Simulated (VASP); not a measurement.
Input of a VASP 6.6.1 run:

File INCAR:

```
PREC = Accurate
ENCUT = 600
EDIFF = 1E-6
ISMEAR = -1
SIGMA = 0.05
LREAL = F
LASPH = T
NELM = 120
ALGO = Normal
ISIF = 2
LWAVE = F
LCHARG = F
GGA = PE
NBANDS = 9
GGA_COMPAT = F
```

KPOINTS

```
regular mesh
0
Gamma
  16 16 9
```

POSCAR

```
Mg
1.0
    3.1998719896      0.0000000000      0.0000000000
   -1.5999359948      2.7711704319      0.0000000000
    0.0000000000      0.0000000000      5.1784189950
Mg
2
Direct
    0.3333333333      0.6666666667      0.2500000000
    0.6666666667      0.3333333333      0.7500000000
```

Potentials or basis: VASP PAW PBE potentials, release 64 (Mg).

Launch:

```console
$ cat potpaw_PBE.64/Mg/POTCAR > POTCAR
$ mpirun -np 1 vasp_std > vasp.out
```

(1) What does it give for the pressure?

(2) Estimate the band gap on the k mesh.

## Answers

(1) -0.1 GPa.

(2) zero (bands 2 and 3 overlap by 2.20 eV).

Run time: the PBE single point behind this (2 atoms in its input) needed 96 s on one MPI rank of Intel Xeon 8481C. The host was shared, so the time is rough.
